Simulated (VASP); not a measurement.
Here is a VASP 6.6.1 calculation.

The input INCAR:

```
SYSTEM = TaTe
PREC = Accurate
ENCUT = 500
EDIFF = 1E-7
ISMEAR = -1
SIGMA = 0.05
LREAL = .False.
LASPH = .True.
NELM = 120
ALGO = Normal
ISIF = 3
LWAVE = .False.
LCHARG = .False.
GGA = RP
IVDW = 12
IBRION = 2
NSW = 60
EDIFFG = -0.01
GGA_COMPAT = .False.
NELMIN = 4
```

Contents of KPOINTS:

```
Automatic mesh
0
Gamma
  7 7 7
  0 0 0
```

Contents of POSCAR:

```
TaTe
1.0
    3.6169455900      0.0000000000      0.0000000000
    0.0000000000      3.6169455900      0.0000000000
    0.0000000000      0.0000000000      3.6169455900
Ta Te
1 1
Direct
    0.0000000000      0.0000000000      0.0000000000
    0.5000000000      0.5000000000      0.5000000000
```

Potentials or basis: VASP PAW PBE potentials, release 64 (Ta_pv, Te).

Run with:

```sh
$ cat potpaw_PBE.64/Ta_pv/POTCAR potpaw_PBE.64/Te/POTCAR > POTCAR
$ mpirun -np 1 vasp_std > vasp.out
```

Question: What does it give for the relaxed cell?

Answer: a = 3.180 Å, b = 3.180 Å, c = 3.180 Å, α = 90.00°, β = 90.00°, γ = 90.00°.

Question: What does it give for the dispersion energy per atom?

Answer: -5.243 eV.

Final structure:
```yaml
crystal:
  lattice:
    - [3.18008, 0.00000, 0.00000]
    - [0.00000, 3.18008, 0.00000]
    - [0.00000, 0.00000, 3.18008]
  atoms:
    - { symbol: Ta, position: [0.00000, 0.00000, 0.00000] }
    - { symbol: Te, position: [0.50000, 0.50000, 0.50000] }
```

Timing: the RPBE+D3(BJ) cell relaxation behind this (2 atoms in its input) needed 57 s (wall time) on one MPI rank of AMD EPYC 9R14 (Zen 4). The host was shared with other jobs.
